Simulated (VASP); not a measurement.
Runs of VASP 6.6.1 on C. The structure is that of space group Fm-3m (No. 225), or close to it. The cells are those of the table. 

```csv
level,cell,smearing,gap on the mesh (eV),pressure (GPa)
RPBE,"a = 2.089 Å, angles 60.0°, 1 atom",fermi-dirac 0.08 eV,none,(a)
PBEsol,"a = 2.148 Å, angles 60.0°, 1 atom",fermi-dirac 0.08 eV,none,0.1
PBEsol,"a = 1.727 Å, angles 60.0°, 1 atom",fermi-dirac 0.08 eV,none,354.7
PBEsol,"a = 2.148 Å, angles 60.0°, 1 atom",tetrahedron,none,1.1
```

Alike in all rows: task single point; potentials or basis VASP PAW PBE potentials, release 64 (C); no spin polarisation; k mesh 24 × 24 × 24; cutoff (eV) 600.

Q: Estimate the missing entries.

A: (a) 27.9.

Caveats: the PAW data sets were made with another functional, which shifts forces and pressure a little; the cell stands under pressure (at least some runs); tetrahedron occupations give inexact forces and stress in metals (at least some runs).

A gap of «none» marks levels without a gap at the run's occupations.

Wall time of the runs: PBEsol single point (3 runs), 7 to 10 s each; RPBE single point, 17 s. They ran on one MPI rank of Intel Xeon 8481C. Launch command: `mpirun -np 1 vasp_std > vasp.out`. The times give a sense of scale, and aren't a controlled comparison. The hosts were shared with other jobs, which can slow a run.
